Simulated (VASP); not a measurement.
# TePb (I4/mmm) in VASP: single point with PBE

Aim: the single point of TePb with PBE.

Program: VASP 6.6.1. These are calculated values, not measurements. Logs are shortened: lines on timing, memory, paths and dates and some standing lists are left out, and cuts for length are marked.

## Step 1: The cell of the first run

The structure is tetragonal, space group I4/mmm (No. 139). The conventional cell has a = 4.651 Å, b = 4.651 Å, c = 6.462 Å, α = 90.00°, β = 90.00°, γ = 90.00°. Within 4.3 Å of Te (site symmetry 4/mmm) lie 6 Pb at 3.23 to 3.29 Å. Within 4.3 Å of Pb (site symmetry 4/mmm) lie 6 Te at 3.23 to 3.29 Å.

## Step 2: Single point, PBE

Contents of INCAR:

```
SYSTEM = TePb
PREC     = Accurate       ! precision mode
ENCUT    = 500            ! plane-wave cutoff, eV
EDIFF    = 1E-6           ! SCF threshold, eV
ISMEAR   = 0              ! smearing method
SIGMA    = 0.01           ! smearing width, eV
LREAL    = .False.        ! projectors in reciprocal space
LASPH    = .True.         ! aspherical terms in the spheres
NELM     = 120            ! most SCF steps
ALGO     = Normal         ! electronic algorithm
ISIF     = 2              ! what is computed and relaxed
LWAVE    = .False.        ! write WAVECAR
LCHARG   = .False.        ! write CHGCAR
GGA      = PE             ! functional
NBANDS   = 17             ! bands
GGA_COMPAT= .False.
```

Contents of KPOINTS:

```
regular mesh
0
Gamma
  6 6 6
  0 0 0
```

Contents of POSCAR:

```
TePb
1.0
    0.0000000000      3.2887871643      3.2887871643
    3.2310000000      0.0000000000      3.2887871643
    3.2310000000      3.2887871643      0.0000000000
Te Pb
1 1
Direct
    0.5000000000      0.5000000000      0.5000000000
    0.0000000000      0.0000000000      0.0000000000
```

Potentials or basis: VASP PAW PBE potentials, release 64 (Te, Pb_d).

Command:

```
cat potpaw_PBE.64/Te/POTCAR potpaw_PBE.64/Pb_d/POTCAR > POTCAR
mpirun -np 1 vasp_std > vasp.out
```

OUTCAR:

```text
SYSTEM = TePb
   PREC = Accurate
   ENCUT = 500
   EDIFF = 1E-6
   ISMEAR = 0
   LREAL = .False.
   LASPH = .True.
   NELM = 120
   ISIF = 2
   GGA = PE

 ion  position               nearest neighbor table
   1  0.500  0.500  0.500-   2 3.23   2 3.23   2 3.29   2 3.29   2 3.29   2 3.29
   2  0.000  0.000  0.000-   1 3.23   1 3.23   1 3.29   1 3.29   1 3.29   1 3.29

  LATTYP: Found a body centered tetragonal cell.
 ALAT       =     4.6510474115
 C/A-ratio  =     1.3893644653

  Lattice vectors:

 A1 = (  -3.2310000000,   0.0000000000,  -3.2887871643)
 A2 = (  -3.2310000000,   0.0000000000,   3.2887871643)
 A3 = (   3.2310000000,   3.2887871643,   0.0000000000)

Analysis of symmetry for initial positions (statically):
=====================================================================
 Subroutine PRICEL returns:
 Original cell was already a primitive cell.

 Routine SETGRP: Setting up the symmetry group for a
 body centered tetragonal supercell.

 Subroutine GETGRP returns: Found 16 space group operations
 (whereof 16 operations were pure point group operations)
 out of a pool of 16 trial point group operations.

The static configuration has the point symmetry D_4h.

Analysis of symmetry for dynamics (positions and initial velocities):
=====================================================================
 Subroutine PRICEL returns:
 Original cell was already a primitive cell.

 Routine SETGRP: Setting up the symmetry group for a
 body centered tetragonal supercell.

 Subroutine GETGRP returns: Found 16 space group operations
 (whereof 16 operations were pure point group operations)
 out of a pool of 16 trial point group operations.

The dynamic configuration has the point symmetry D_4h.

 Subroutine INISYM returns: Found 16 space group operations
 (whereof 16 operations are pure point group operations),
 and found     1 'primitive' translations

----------------------------------------------------------------------------------------

                                     Primitive cell

  volume of cell :      69.8938

  direct lattice vectors                    reciprocal lattice vectors
     0.000000000  3.288787164  3.288787164    -0.154750851  0.152031729  0.152031729
     3.231000000  0.000000000  3.288787164     0.154750851 -0.152031729  0.152031729
     3.231000000  3.288787164  0.000000000     0.154750851  0.152031729 -0.152031729

  length of vectors
     4.651047412  4.610366798  4.610366798     0.264905869  0.264905869  0.264905869

  position of ions in fractional coordinates (direct lattice)
     0.500000000  0.500000000  0.500000000
     0.000000000  0.000000000  0.000000000

  ion indices of the primitive-cell ions
   primitive index   ion index
                 1           1
                 2           2

----------------------------------------------------------------------------------------

 KPOINTS: regular mesh

Automatic generation of k-mesh.
 Grid dimensions read from file:
 generate k-points for:    6    6    6

 Generating k-lattice:

  Cartesian coordinates                     Fractional coordinates (reciprocal lattice)
    -0.025791809  0.025338622  0.025338622     0.166666667  0.000000000  0.000000000
     0.025791809 -0.025338622  0.025338622     0.000000000  0.166666667 -0.000000000
     0.025791809  0.025338622 -0.025338622     0.000000000 -0.000000000  0.166666667

  Length of vectors
     0.044150978  0.044150978  0.044150978

  Shift w.r.t. Gamma in fractional coordinates (k-lattice)
     0.000000000  0.000000000  0.000000000

 Subroutine IBZKPT returns following result:
 ===========================================

 Found     30 irreducible k-points:

 Following reciprocal coordinates:
            Coordinates               Weight
  0.000000  0.000000  0.000000      1.000000
  0.166667  0.000000  0.000000      8.000000
  0.333333  0.000000  0.000000      8.000000
  0.500000  0.000000  0.000000      4.000000
  0.166667  0.166667  0.000000      4.000000
  0.333333  0.166667  0.000000     16.000000
[... 16 lines left out ...]
 -0.333333  0.500000  0.166667      4.000000
  0.333333 -0.333333  0.166667      8.000000
 [... further k-points ...]
   k-points           NKPTS =     30   k-points in BZ     NKDIM =     30   number of bands    NBANDS=     17
   number of dos      NEDOS =    301   number of ions     NIONS =      2
   total plane-waves  NPLWV =  46656
   dimension x,y,z NGX =    36 NGY =   36 NGZ =   36
   dimension x,y,z NGXF=    72 NGYF=   72 NGZF=   72
   ions per type =               1   1
   NGX,Y,Z   is equivalent  to a cutoff of  12.87, 12.98, 12.98 a.u.
   NGXF,Y,Z  is equivalent  to a cutoff of  25.74, 25.96, 25.96 a.u.
 SYSTEM =  TePb
   PREC   = accura    normal or accurate (medium, high low for compatibility)
   ISTART =      0    job   : 0-new  1-cont  2-samecut
   ICHARG =      2    charge: 1-file 2-atom 10-const
   ISPIN  =      1    spin polarized calculation?
   LNONCOLLINEAR =      F non collinear calculations
   LSORBIT =      F    spin-orbit coupling
   LASPH  =      T    aspherical Exc in radial PAW
   ENCUT  =  500.0 eV  36.75 Ry    6.06 a.u.   8.48  8.41  8.41*2*pi/ulx,y,z
   NELM   =    120;   NELMIN=  2; NELMDL= -5     # of ELM steps
   EDIFF  = 0.1E-05   stopping-criterion for ELM
   LREAL  =      F    real-space projection
   EDIFFG = 0.1E-04   stopping-criterion for IOM
   NSW    =      0    number of steps for IOM
   IBRION =     -1    ionic relax: 0-MD 1-quasi-New 2-CG
   NFREE  =      0    steps in history (QN), initial steepest desc. (CG)
   ISIF   =      2    stress and relaxation
   ISYM   =      2    0-nonsym 1-usesym 2-fastsym
   POTIM  = 0.5000    time-step for ionic-motion
   TEBEG  =    0.0;   TEEND  =   0.0 temperature during run
   PSTRESS=    0.0 pullay stress
   NELECT =      20.0000    total number of electrons
   NUPDOWN=      -1.0000    fix difference up-down
   EMIN   =  10.00;   EMAX   =-10.00  energy-range for DOS
   EFERMI =   0.00;   METHOD = LEGACY
   ISMEAR =     0;   SIGMA  =   0.01  broadening in eV -4-tet -1-fermi 0-gaus
   EFERMI_NEDOS =   21; number of points for ismear=-14 and -15
   IALGO  =     38    algorithm
   IMIX   =      4    mixing-type and parameters
     AMIX     =   0.40;   BMIX     =  1.00
     AMIX_MAG =   1.60;   BMIX_MAG =  1.00
  volume/ion in A,a.u.               =      34.95       235.83
  Fermi-wavevector in a.u.,A,eV,Ry     =   1.078794  2.038626 15.834423  1.163797
  Thomas-Fermi vector in A             =   2.214742
   LORBIT       =      0    0 simple, 1 ext, 2 COOP (PROOUT), +10 PAW based schemes
   GGA     = PE    functional components
   LHFCALC =     F    Hartree Fock is set to
   AEXX    =    0.0000 exact exchange contribution
   IVDW    =     0    specifies the selected vdW correction
   LEPSILON=     F    determine dielectric tensor
   LRPA    =     F    only Hartree local field effects (RPA)
 non-spin polarized calculation
 Gauss-broadening in eV      SIGMA  =   0.01
  energy-cutoff  :      500.00
  volume of cell :       69.89
 maximum number of plane-waves:      1807
 NGX is ok and might be reduce to    36

 number of electron      20.0000001 magnetization

 Free energy of the ion-electron system (eV)
  ---------------------------------------------------
  ext. energy  EPLUGINS =         0.00000000
  ---------------------------------------------------
  free energy    TOTEN  =        -7.51734236 eV

  energy without entropy =       -7.51734236  energy(sigma->0) =       -7.51734236

 E-fermi :   5.2537     XC(G=0):  -9.1414

 val. band max:        5.1778069714   @ k =   0.5000   0.0000   0.0000
 cond. band min:       5.9693610708   @ k =   0.5000   0.0000   0.0000
 fundamental gap:      0.7915540994
 Fermi energy:         5.2536838020

 k-point     1 :       0.0000    0.0000    0.0000
  band No.  band energies     occupation
      1     -11.4981      2.00000
      2     -11.4912      2.00000
      3     -11.4903      2.00000
      4     -11.4854      2.00000
      5     -11.4854      2.00000
      6      -6.5582      2.00000
[... 9 lines left out ...]
     16      11.1220      0.00000
     17      12.5621      0.00000

 k-point     2 :       0.1667    0.0000    0.0000
  band No.  band energies     occupation
      1     -11.5003      2.00000
      2     -11.4939      2.00000
      3     -11.4889      2.00000
      4     -11.4833      2.00000
      5     -11.4820      2.00000
      6      -6.3337      2.00000
[... 9 lines left out ...]
     16      11.5654      0.00000
     17      14.0165      0.00000

 k-point     3 :       0.3333    0.0000    0.0000
  band No.  band energies     occupation
      1     -11.5060      2.00000
      2     -11.5009      2.00000
      3     -11.4867      2.00000
      4     -11.4769      2.00000
      5     -11.4742      2.00000
      6      -5.7252      2.00000
[... 9 lines left out ...]
     16      12.8838      0.00000
     17      15.9611      0.00000

 k-point     4 :       0.5000    0.0000    0.0000
  band No.  band energies     occupation
      1     -11.5090      2.00000
      2     -11.5044      2.00000
      3     -11.4860      2.00000
      4     -11.4733      2.00000
      5     -11.4700      2.00000
      6      -5.2145      2.00000
[... 9 lines left out ...]
     16      14.4298      0.00000
     17      14.4771      0.00000
[... 343 lines left out ...]
      1     -11.5227      2.00000
      2     -11.4934      2.00000
      3     -11.4851      2.00000
      4     -11.4762      2.00000
      5     -11.4712      2.00000
      6      -5.3101      2.00000
[... 9 lines left out ...]
     16      14.1877      0.00000
     17      14.6204      0.00000

 k-point    23 :      -0.3333    0.5000    0.1667
  band No.  band energies     occupation
      1     -11.5354      2.00000
      2     -11.4911      2.00000
      3     -11.4860      2.00000
      4     -11.4785      2.00000
      5     -11.4619      2.00000
      6      -4.9159      2.00000
[... 9 lines left out ...]
     16      15.9778      0.00000
     17      16.5224      0.00000

 k-point    24 :       0.3333   -0.3333    0.1667
  band No.  band energies     occupation
      1     -11.5247      2.00000
      2     -11.4958      2.00000
      3     -11.4791      2.00000
      4     -11.4764      2.00000
      5     -11.4729      2.00000
      6      -4.9671      2.00000
[... 9 lines left out ...]
     16      15.3214      0.00000
     17      15.4709      0.00000

 [... further k-points ...]

------------------------ aborting loop because EDIFF is reached ----------------------------------------

  FORCE on cell =-STRESS in cart. coord.  units (eV):
  Direction    XX          YY          ZZ          XY          YZ          ZX
  --------------------------------------------------------------------------------------
  -------------------------------------------------------------------------------------
  Total        0.7948034     -0.0440874     -0.0440874      0.0000000      0.0000000     -0.0000000
  in kB       18.2193048     -1.0106168     -1.0106168      0.0000000      0.0000000     -0.0000000
  external PRESSURE =       5.3993571 kB  Pullay stress =       0.0000000 kB

 VOLUME and BASIS-vectors are now :
 -----------------------------------------------------------------------------
  energy-cutoff  :      500.00
  volume of cell :       69.89
      direct lattice vectors                 reciprocal lattice vectors
     0.000000000  3.288787164  3.288787164    -0.154750851  0.152031729  0.152031729
     3.231000000  0.000000000  3.288787164     0.154750851 -0.152031729  0.152031729
     3.231000000  3.288787164  0.000000000     0.154750851  0.152031729 -0.152031729

 POSITION                                       TOTAL-FORCE (eV/Angst)
 -----------------------------------------------------------------------------------
      3.23100      3.28879      3.28879        -0.000000      0.000000      0.000000
      0.00000      0.00000      0.00000         0.000000      0.000000      0.000000
 -----------------------------------------------------------------------------------
    total drift:                               -0.000000      0.000000      0.000000

  FREE ENERGIE OF THE ION-ELECTRON SYSTEM (eV)
  ---------------------------------------------------
  free  energy   TOTEN  =        -7.5173423566 eV

  energy  without entropy=       -7.5173423566  energy(sigma->0) =       -7.51734236
```

It took 55 s on 1 thread of Intel Xeon 8259CL, shared host; peak memory 0.22 GiB.

Results:

```
Free energy            : -7.5173 eV
Pressure               : 0.5 GPa
Band gap on the k mesh : 0.79 eV
```

Caveat: spin-orbit coupling is left out, which moves the levels of the heavy elements.
